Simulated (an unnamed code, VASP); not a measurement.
CSO: VASP beside the unnamed code

File INCAR:

```
PREC = Accurate
ENCUT = 1000
EDIFF = 1E-6
ISMEAR = 0
SIGMA = 0.1
LREAL = F
LASPH = T
NELM = 120
ALGO = Normal
ISIF = 2
LWAVE = F
LCHARG = T
LDIPOL = T
IDIPOL = 3
DIPOL = 0.5 0.5 0.595
GGA = PE
IVDW = 12
LELF = T
LVHAR = T
LVACPOTAV = T
NBANDS = 15
GGA_COMPAT = F
NELMDL = -8
```

Contents of KPOINTS:

```
regular mesh
0
Gamma
  4 4 1
```

File POSCAR:

```
CSO
1.0
    5.4313155572      0.0000000000      0.0000000000
    0.0000000000      5.4313155572      0.0000000000
    0.0000000000      0.0000000000     26.3130800919
O C S
1 1 1
Direct
    0.3932870658      0.2499305636      0.6259748632
    0.4257607932      0.2499602777      0.5816966905
    0.7668303562      0.7499631723      0.5765766890
```

Input for the unnamed code:

```yaml
crystal:
  lattice:
    - [5.4313155572, 0.0, 0.0]
    - [0.0, 5.4313155572, 0.0]
    - [0.0, 0.0, 26.3130800919]
  atoms:
    - { symbol: O, position: [0.3932870658, 0.2499305636, 0.6259748632] }
    - { symbol: C, position: [0.4257607932, 0.2499602777, 0.5816966905] }
    - { symbol: S, position: [0.7668303562, 0.7499631723, 0.576576689] }
basis:
  ecutwfc: 420
kpoints:
  mp_grid: { grid: [4, 4, 1] }
hamiltonian:
  xc: pbe
  dispersion: d3bj
scf:
  occupations: { method: gaussian, width: 0.1 }
output:
  forces: true
  eigenvalues: true
  write_density: true
  volumetric_format: npy
efield:
  axis: 3
  dipole_correction: true
  ramp_width: 0.04
```

Alike in both runs: task single point; functional PBE; dispersion D3(BJ); k mesh 4 × 4 × 1; occupations gaussian, width 0.1 eV; no spin polarisation.

```csv
,VASP,unnamed code
version,VASP 6.6.1,unnamed code
potentials or method,"VASP PAW PBE potentials, release 64 (O_h, C_h, S)","scalar-relativistic, plane waves, PAW"
plane-wave cutoff (eV),1000,420
valence electrons in the cell,16,16
```

```tsv
	VASP	unnamed code	unnamed code less VASP
gap on the k mesh at the Fermi level (eV)	none	none	-
rms of the force components (eV/Å)	1.953	1.957	+0.0041
```

Atom by atom the forces differ by 0.004 eV/Å (rms over components). A gap of «none» marks a metal or a gap that the smearing closes.

Time and hardware:

|  | VASP | unnamed code |
| --- | --- | --- |
| wall time | not given | 6.9 s |
| run on | 1 core | 4 threads |
| processor | Intel Xeon Platinum 8375C (Ice Lake) | Arm Neoverse N1 |
| launch command | `mpirun -np 1 vasp_std > vasp.out` | `dft run input.yaml --threads 4 --pin off --max-ram 10240MiB --backend cpu --events-out ev --progress --plain --runs-dir out` |

Each run was timed once on a host shared with other jobs, which can slow it. A run may also have computed things that aren't shown. The unnamed code was a development build.
